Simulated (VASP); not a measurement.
# MnNb (F-43m) in VASP: relaxation of cell and atoms with PBE

Aim: the relaxation of cell and atoms of MnNb with PBE.

All numbers are computed with VASP 6.6.1; they aren't measurements. Logs are shortened: lines on timing, memory, paths and dates and some standing lists are left out, and cuts for length are marked.

## Step 1: The cell of the first run

The structure is cubic, space group F-43m (No. 216). Conventional cell: a = 5.432 Å, b = 5.432 Å, c = 5.432 Å, α = 90.00°, β = 90.00°, γ = 90.00°. Within 3.1 Å of Mn (site symmetry -43m) lie 4 Nb at 2.35 Å. Within 3.1 Å of Nb (site symmetry -43m) lie 4 Mn at 2.35 Å.

## Step 2: Relaxation of cell and atoms, PBE

The input, INCAR:

```
PREC = Accurate ; ENCUT = 500
EDIFF = 1E-7 ; ISMEAR = 0
SIGMA = 0.1 ; LREAL = False
LASPH = True ; NELM = 120
ALGO = Normal ; ISIF = 3
LWAVE = False ; LCHARG = False
GGA = PE ; IBRION = 2
NSW = 100 ; EDIFFG = -0.01
GGA_COMPAT = False ; NELMIN = 4
```

The input, KPOINTS:

```
Automatic mesh
0
Gamma
  18 18 18
```

The input, POSCAR:

```
MnNb
1.0
    0.0000000000      2.7160304271      2.7160304271
    2.7160304271      0.0000000000      2.7160304271
    2.7160304271      2.7160304271      0.0000000000
Mn Nb
1 1
Direct
    0.0000000000      0.0000000000      0.0000000000
    0.2500000000      0.2500000000      0.2500000000
```

Potentials or basis: VASP PAW PBE potentials, release 64 (Mn_pv, Nb_sv).

Command:

```console
> cat potpaw_PBE.64/Mn_pv/POTCAR potpaw_PBE.64/Nb_sv/POTCAR > POTCAR
> mpirun -np 1 vasp_std > vasp.out
```

OUTCAR:

```text
PREC = Accurate
   ENCUT = 500
   EDIFF = 1E-7
   ISMEAR = 0
   LREAL = False
   LASPH = True
   NELM = 120
   ISIF = 3
   GGA = PE
   IBRION = 2
   NSW = 100
   EDIFFG = -0.01
   NELMIN = 4

 ion  position               nearest neighbor table
   1  0.000  0.000  0.000-   2 2.35   2 2.35   2 2.35   2 2.35
   2  0.250  0.250  0.250-   1 2.35   1 2.35   1 2.35   1 2.35

  LATTYP: Found a face centered cubic cell.
 ALAT       =     5.4320608542

  Lattice vectors:

 A1 = (   0.0000000000,   2.7160304271,   2.7160304271)
 A2 = (   2.7160304271,   0.0000000000,   2.7160304271)
 A3 = (   2.7160304271,   2.7160304271,   0.0000000000)

Analysis of symmetry for initial positions (statically):
=====================================================================
 Subroutine PRICEL returns:
 Original cell was already a primitive cell.

 Routine SETGRP: Setting up the symmetry group for a
 face centered cubic supercell.

 Subroutine GETGRP returns: Found 24 space group operations
 (whereof 24 operations were pure point group operations)
 out of a pool of 48 trial point group operations.

The static configuration has the point symmetry T_d .

Analysis of symmetry for dynamics (positions and initial velocities):
=====================================================================
 Subroutine PRICEL returns:
 Original cell was already a primitive cell.

 Routine SETGRP: Setting up the symmetry group for a
 face centered cubic supercell.

 Subroutine GETGRP returns: Found 24 space group operations
 (whereof 24 operations were pure point group operations)
 out of a pool of 48 trial point group operations.

The dynamic configuration has the point symmetry T_d .

 Subroutine INISYM returns: Found 24 space group operations
 (whereof 24 operations are pure point group operations),
 and found     1 'primitive' translations

----------------------------------------------------------------------------------------

                                     Primitive cell

  volume of cell :      40.0713

  direct lattice vectors                    reciprocal lattice vectors
     0.000000000  2.716030427  2.716030427    -0.184092194  0.184092194  0.184092194
     2.716030427  0.000000000  2.716030427     0.184092194 -0.184092194  0.184092194
     2.716030427  2.716030427  0.000000000     0.184092194  0.184092194 -0.184092194

  length of vectors
     3.841047066  3.841047066  3.841047066     0.318857033  0.318857033  0.318857033

  position of ions in fractional coordinates (direct lattice)
     0.000000000  0.000000000  0.000000000
     0.250000000  0.250000000  0.250000000

  ion indices of the primitive-cell ions
   primitive index   ion index
                 1           1
                 2           2

----------------------------------------------------------------------------------------

 KPOINTS: Automatic mesh

Automatic generation of k-mesh.
 Grid dimensions read from file:
 generate k-points for:   18   18   18

 Generating k-lattice:

  Cartesian coordinates                     Fractional coordinates (reciprocal lattice)
    -0.010227344  0.010227344  0.010227344     0.055555556  0.000000000  0.000000000
     0.010227344 -0.010227344  0.010227344     0.000000000  0.055555556  0.000000000
     0.010227344  0.010227344 -0.010227344     0.000000000  0.000000000  0.055555556

  Length of vectors
     0.017714280  0.017714280  0.017714280

  Shift w.r.t. Gamma in fractional coordinates (k-lattice)
     0.000000000  0.000000000  0.000000000

 Subroutine IBZKPT returns following result:
 ===========================================

 Found    195 irreducible k-points:

 Following reciprocal coordinates:
            Coordinates               Weight
  0.000000  0.000000  0.000000      1.000000
  0.055556  0.000000  0.000000      8.000000
  0.111111  0.000000  0.000000      8.000000
  0.166667  0.000000  0.000000      8.000000
  0.222222  0.000000  0.000000      8.000000
  0.277778  0.000000  0.000000      8.000000
[... 16 lines left out ...]
 -0.277778  0.055556  0.000000     24.000000
 -0.222222  0.055556  0.000000     24.000000
 [... further k-points ...]
   k-points           NKPTS =    195   k-points in BZ     NKDIM =    195   number of bands    NBANDS=     17
   number of dos      NEDOS =    301   number of ions     NIONS =      2
   total plane-waves  NPLWV =  21952
   dimension x,y,z NGX =    28 NGY =   28 NGZ =   28
   dimension x,y,z NGXF=    56 NGYF=   56 NGZF=   56
   ions per type =               1   1
   NGX,Y,Z   is equivalent  to a cutoff of  12.12, 12.12, 12.12 a.u.
   NGXF,Y,Z  is equivalent  to a cutoff of  24.24, 24.24, 24.24 a.u.
 SYSTEM =  unknown system
   PREC   = accura    normal or accurate (medium, high low for compatibility)
   ISTART =      0    job   : 0-new  1-cont  2-samecut
   ICHARG =      2    charge: 1-file 2-atom 10-const
   ISPIN  =      1    spin polarized calculation?
   LNONCOLLINEAR =      F non collinear calculations
   LSORBIT =      F    spin-orbit coupling
   LASPH  =      T    aspherical Exc in radial PAW
   ENCUT  =  500.0 eV  36.75 Ry    6.06 a.u.   7.00  7.00  7.00*2*pi/ulx,y,z
   NELM   =    120;   NELMIN=  4; NELMDL= -5     # of ELM steps
   EDIFF  = 0.1E-06   stopping-criterion for ELM
   LREAL  =      F    real-space projection
   EDIFFG = -.1E-01   stopping-criterion for IOM
   NSW    =    100    number of steps for IOM
   IBRION =      2    ionic relax: 0-MD 1-quasi-New 2-CG
   NFREE  =      1    steps in history (QN), initial steepest desc. (CG)
   ISIF   =      3    stress and relaxation
   ISYM   =      2    0-nonsym 1-usesym 2-fastsym
   POTIM  = 0.5000    time-step for ionic-motion
   TEBEG  =    0.0;   TEEND  =   0.0 temperature during run
   PSTRESS=    0.0 pullay stress
   NELECT =      26.0000    total number of electrons
   NUPDOWN=      -1.0000    fix difference up-down
   EMIN   =  10.00;   EMAX   =-10.00  energy-range for DOS
   EFERMI =   0.00;   METHOD = LEGACY
   ISMEAR =     0;   SIGMA  =   0.10  broadening in eV -4-tet -1-fermi 0-gaus
   EFERMI_NEDOS =   21; number of points for ismear=-14 and -15
   IALGO  =     38    algorithm
   IMIX   =      4    mixing-type and parameters
     AMIX     =   0.40;   BMIX     =  1.00
     AMIX_MAG =   1.60;   BMIX_MAG =  1.00
  volume/ion in A,a.u.               =      20.04       135.21
  Fermi-wavevector in a.u.,A,eV,Ry     =   1.417277  2.678265 27.329659  2.008673
  Thomas-Fermi vector in A             =   2.538524
   LORBIT       =      0    0 simple, 1 ext, 2 COOP (PROOUT), +10 PAW based schemes
   GGA     = PE    functional components
   LHFCALC =     F    Hartree Fock is set to
   AEXX    =    0.0000 exact exchange contribution
   IVDW    =     0    specifies the selected vdW correction
   LEPSILON=     F    determine dielectric tensor
   LRPA    =     F    only Hartree local field effects (RPA)
 conjugate gradient relaxation of ions
 non-spin polarized calculation
 Gauss-broadening in eV      SIGMA  =   0.10
  energy-cutoff  :      500.00
  volume of cell :       40.07
 maximum number of plane-waves:      1034
   NGX = 13   NGY = 13   NGZ = 13

--------------------------------------- Ionic step        1  -------------------------------------------

 number of electron      26.0000006 magnetization

 Free energy of the ion-electron system (eV)
  ---------------------------------------------------
  ext. energy  EPLUGINS =         0.00000000
  ---------------------------------------------------
  free energy    TOTEN  =       -15.50228835 eV

  energy without entropy =      -15.48441755  energy(sigma->0) =      -15.49335295

------------------------ aborting loop because EDIFF is reached ----------------------------------------

  FORCE on cell =-STRESS in cart. coord.  units (eV):
  Direction    XX          YY          ZZ          XY          YZ          ZX
  --------------------------------------------------------------------------------------
  -------------------------------------------------------------------------------------
  Total        0.0679421      0.0679421      0.0679421     -0.0000000      0.0000000     -0.0000000
  in kB        2.7165383      2.7165383      2.7165383     -0.0000000      0.0000000     -0.0000000
  external PRESSURE =       2.7165383 kB  Pullay stress =       0.0000000 kB

 VOLUME and BASIS-vectors are now :
 -----------------------------------------------------------------------------
  energy-cutoff  :      500.00
  volume of cell :       40.07
      direct lattice vectors                 reciprocal lattice vectors
     0.000000000  2.716030427  2.716030427    -0.184092194  0.184092194  0.184092194
     2.716030427  0.000000000  2.716030427     0.184092194 -0.184092194  0.184092194
     2.716030427  2.716030427  0.000000000     0.184092194  0.184092194 -0.184092194
[... 37 lines left out ...]
 POSITION                                       TOTAL-FORCE (eV/Angst)
 -----------------------------------------------------------------------------------
      0.00000      2.72048      2.72048        -0.000000     -0.000000     -0.000000
      1.36024      1.36024      1.36024         0.000000      0.000000      0.000000
 -----------------------------------------------------------------------------------
    total drift:                                0.000000      0.000000     -0.000000

  FREE ENERGIE OF THE ION-ELECTRON SYSTEM (eV)
  ---------------------------------------------------
  free  energy   TOTEN  =       -15.5023258663 eV

  energy  without entropy=      -15.4842080030  energy(sigma->0) =      -15.49326693

--------------------------------------- Ionic step        3  -------------------------------------------

 number of electron      26.0000004 magnetization

 Free energy of the ion-electron system (eV)
  ---------------------------------------------------
  ext. energy  EPLUGINS =         0.00000000
  ---------------------------------------------------
  free energy    TOTEN  =       -15.50238253 eV

  energy without entropy =      -15.48437455  energy(sigma->0) =      -15.49337854

 E-fermi :   6.7023     XC(G=0): -10.9375

 val. band max:        6.7006785670   @ k =  -0.2778   0.3889   0.1111
 cond. band min:       6.7038068559   @ k =  -0.3889   0.3889   0.0556
 fundamental gap:      0.0031282889
 Fermi energy:         6.7022549335

 k-point     1 :       0.0000    0.0000    0.0000
  band No.  band energies     occupation
      1     -47.5860      2.00000
      2     -40.3566      2.00000
      3     -40.3566      2.00000
      4     -40.3566      2.00000
      5     -23.6981      2.00000
      6     -23.6981      2.00000
[... 9 lines left out ...]
     16       7.8215      0.00000
     17      10.5513      0.00000
[... 441 lines left out ...]
 k-point    24 :      -0.2222    0.0556    0.0000
  band No.  band energies     occupation
      1     -47.5904      2.00000
      2     -40.3587      2.00000
      3     -40.3580      2.00000
      4     -40.3471      2.00000
      5     -23.7335      2.00000
      6     -23.6993      2.00000
[... 9 lines left out ...]
     16       8.0734      0.00000
     17      10.3135      0.00000

 [... further k-points ...]
[... 5 lines left out ...]
  --------------------------------------------------------------------------------------
  -------------------------------------------------------------------------------------
  Total        0.0020388      0.0020388      0.0020388     -0.0000000      0.0000000     -0.0000000
  in kB        0.0812928      0.0812928      0.0812928     -0.0000000      0.0000000     -0.0000000
  external PRESSURE =       0.0812928 kB  Pullay stress =       0.0000000 kB

 VOLUME and BASIS-vectors are now :
 -----------------------------------------------------------------------------
  energy-cutoff  :      500.00
  volume of cell :       40.18
      direct lattice vectors                 reciprocal lattice vectors
     0.000000000  2.718541035  2.718541035    -0.183922182  0.183922182  0.183922182
     2.718541035  0.000000000  2.718541035     0.183922182 -0.183922182  0.183922182
     2.718541035  2.718541035 -0.000000000     0.183922182  0.183922182 -0.183922182

 POSITION                                       TOTAL-FORCE (eV/Angst)
 -----------------------------------------------------------------------------------
      0.00000      0.00000      0.00000         0.000000      0.000000      0.000000
      1.35927      1.35927      1.35927        -0.000000     -0.000000     -0.000000
 -----------------------------------------------------------------------------------
    total drift:                                0.000001      0.000001      0.000000

  FREE ENERGIE OF THE ION-ELECTRON SYSTEM (eV)
  ---------------------------------------------------
  free  energy   TOTEN  =       -15.5023825276 eV

  energy  without entropy=      -15.4843745471  energy(sigma->0) =      -15.49337854

 reached required accuracy - stopping structural energy minimisation
```

It took 6.6 min on 1 thread of Oxide Virtual Turin-like, shared host; peak memory 0.24 GiB.

Results:

| Property | Result |
| --- | --- |
| Free energy | -15.5024 eV |
| Relaxed volume | 20.09 Å³/atom |
| Relaxed cell | a = 3.845 Å, b = 3.845 Å, c = 3.845 Å, α = 60.00°, β = 60.00°, γ = 60.00° |
| Space group after relaxing (to 0.1 Å) | F-43m (No. 216) |
| Energy gained by relaxing | 0.0 meV/atom |
| Ionic steps | 3 |
| Pressure after relaxing | 0.0 GPa |
| Band gap on the k mesh | zero (bands 13 and 14 overlap by 0.20 eV) |

Final structure:
```yaml
crystal:
  lattice:
    - [0.00000, 2.71854, 2.71854]
    - [2.71854, 0.00000, 2.71854]
    - [2.71854, 2.71854, 0.00000]
  atoms:
    - { symbol: Mn, position: [0.00000, 0.00000, 0.00000] }
    - { symbol: Nb, position: [0.25000, 0.25000, 0.25000] }
```

Levels at points of the mesh, in eV from the Fermi level:
| k point | band 10 | band 11 | band 12 | band 13 | band 14 | band 15 | band 16 | band 17 |
| --- | --- | --- | --- | --- | --- | --- | --- | --- |
| (0.00, 0.00, 0.00) | -1.60 | -1.02 | -1.02 | -1.02 | 1.12 | 1.12 | 1.12 | 3.85 |
| (0.50, 0.00, 0.00) | -1.54 | -1.54 | -1.04 | -1.04 | 0.19 | 1.91 | 1.91 | 3.60 |
| (0.50, 0.50, 0.00) | -1.02 | -1.02 | -0.16 | 0.00 | 0.08 | 1.97 | 3.39 | 3.71 |

Caveat: the run has no spin polarisation.
